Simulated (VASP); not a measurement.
Write the native input for VASP 6.6.1 that does the following.

- Task: single point
- Functional: LDA
- Potentials or basis: VASP PAW LDA potentials, release 64 (Zn, Se)
- Cutoff: 500 eV
- k mesh: 11 × 11 × 11
- Occupations: fermi-dirac, width 0.08 eV
- Spin: no spin polarisation
- Dipole correction: no
- Further INCAR settings: ALGO = Normal; EDIFF = 1e-06; NBANDS = 16

The structure of ZnSe (zincblende type) lies in POSCAR:

```
ZnSe
1.0
    0.0000000000      2.5843459403      2.5843459403
    2.5843459403      0.0000000000      2.5843459403
    2.5843459403      2.5843459403      0.0000000000
Zn Se
1 1
Direct
    0.0000000000      0.0000000000      0.0000000000
    0.2500000000      0.2500000000      0.2500000000
```

One way to write it, as run:

INCAR

```
SYSTEM = ZnSe
PREC = Accurate
ENCUT = 500
EDIFF = 1E-6
ISMEAR = -1
SIGMA = 0.08
LREAL = .FALSE.
LASPH = .TRUE.
NELM = 120
ALGO = Normal
ISIF = 2
LWAVE = .FALSE.
LCHARG = .FALSE.
NBANDS = 16
GGA_COMPAT = .FALSE.
```

KPOINTS

```
regular mesh
0
G
  11 11 11
  0 0 0
```

Potentials or basis: VASP PAW LDA potentials, release 64 (Zn, Se).

Run with:

```sh
$ cat potpaw_LDA.64/Zn/POTCAR potpaw_LDA.64/Se/POTCAR > POTCAR
$ mpirun -np 1 vasp_std > vasp.out
```

It gave:

```
Pressure               : 27.4 GPa
Band gap on the k mesh : 2.11 eV (least direct gap 2.31 eV)
```

Caveat: the cell stands under pressure; an odd mesh through Γ misses points on the zone boundary, where band edges can lie.

It took 41 s on 1 thread of Intel Xeon 8259CL, on a shared host, peak memory 0.16 GiB.
